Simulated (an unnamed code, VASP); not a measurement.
# Two plane-wave programs on Si4F

```xyz
5
Lattice="-2.0441 2.0441 5.0999 2.0441 -2.0441 5.0999 2.0441 2.0441 -5.0999" Properties=species:S:1:pos:R:3 pbc="T T T"
Si    0.0000    2.0441    2.5500
Si    2.0441    0.0000    2.5500
Si    0.0000    0.0000    4.0363
Si    0.0000    0.0000    6.1636
F     0.0000    0.0000    0.0000
```

Change from the starting cell: species swapped into the SrAl4 type (I4/mmm, No. 139).

Alike in both runs: task single point; functional PBE; k mesh 6 × 6 × 6; occupations gaussian, width 0.1 eV; no spin polarisation.

|  | VASP | unnamed code |
| --- | --- | --- |
| version | VASP 6.6.1 | unnamed code |
| potentials or method | VASP PAW PBE potentials, release 64 (Si, F) | scalar-relativistic, plane waves, PAW |
| plane-wave cutoff (eV) | 520 | 420 |
| valence electrons in the cell | 23 | 23 |

The unnamed code gave:

| Quantity | Value |
| --- | --- |
| gap on the k mesh at the Fermi level (eV) | none |
| pressure (GPa) | -3.4 |
| traceless stress, the component that is largest in VASP (GPa) | 1.99 |
| rms of the force components (eV/Å) | 1.716 |

Question: Which values does VASP return?

Answer: gap on the k mesh at the Fermi level (eV): none; pressure (GPa): -3.5; traceless stress, the component that is largest in VASP (GPa): 1.89; rms of the force components (eV/Å): 1.710.

Atom by atom the forces differ by 0.006 eV/Å (rms over components). A gap of «none» marks a metal or a gap that the smearing closes. The functional is the same, so the differences come from potentials, cutoffs and numerics.

The k mesh is coarse, so the values compare programs but aren't converged.

How long it took:

|  | VASP | unnamed code |
| --- | --- | --- |
| wall time | not given | 1.3 s |
| run on | 1 core | 1 thread |
| processor | Intel Xeon 6975P-C (Granite Rapids) | Intel Xeon 6975P-C (Granite Rapids) |
| launch command | `mpirun -np 1 vasp_std > vasp.out` | `dft run input.yaml --threads 1 --pin off --max-ram 2560MiB --backend cpu --events-out ev --progress --plain --runs-dir out` |

Each run was timed once on a shared host, so it is rough. A time includes anything else that the run computed. The unnamed code was a development build.
